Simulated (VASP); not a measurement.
Here is a VASP 6.6.1 calculation.

Contents of INCAR:

```
SYSTEM = InP
ALGO = Normal
EDIFF = 1E-6
ENCUT = 520
GGA = PE
ISIF = 2
ISMEAR = -1
LASPH = .True.
LCHARG = .False.
LREAL = .False.
LWAVE = .False.
NBANDS = 16
NELM = 100
PREC = Accurate
SIGMA = 0.02
```

Contents of KPOINTS:

```
k-points
0
Gamma
  8 8 8
  0 0 0
```

The input POSCAR:

```
InP
1.0
    0.0073844691      2.9537876392      2.9537876392
    2.9537876392      0.0073844691      2.9537876392
    2.9611721083      2.9611721083      0.0000000000
In P
1 1
Direct
    0.0004503373      0.0004503373     -0.0004503373
    0.2495496627      0.2495496627      0.2504503373
```

Potentials or basis: VASP PAW PBE potentials, release 64 (In_d, P).

Command:

```sh
$ cat potpaw_PBE.64/In_d/POTCAR potpaw_PBE.64/P/POTCAR > POTCAR
$ mpirun -np 1 vasp_std > vasp.out
```

Task: Predict the pressure.

Result: 1.6 GPa.

Task: Estimate the band gap on the k mesh.

Result: 0.57 eV, direct.

Forces on the atoms (eV/Å):
```
In   0.000  0.000 -0.002
P    0.000  0.000  0.002
```

Caveat: the cell differs from its parent crystal (shear xy strain +0.5%); spin-orbit coupling is left out, which moves the levels of the heavy elements.

Run time: the PBE single point behind this (2 atoms in its input) took 55 s of wall time on one MPI rank of AMD EPYC 9R45 (Zen 5). The host was shared with other jobs.
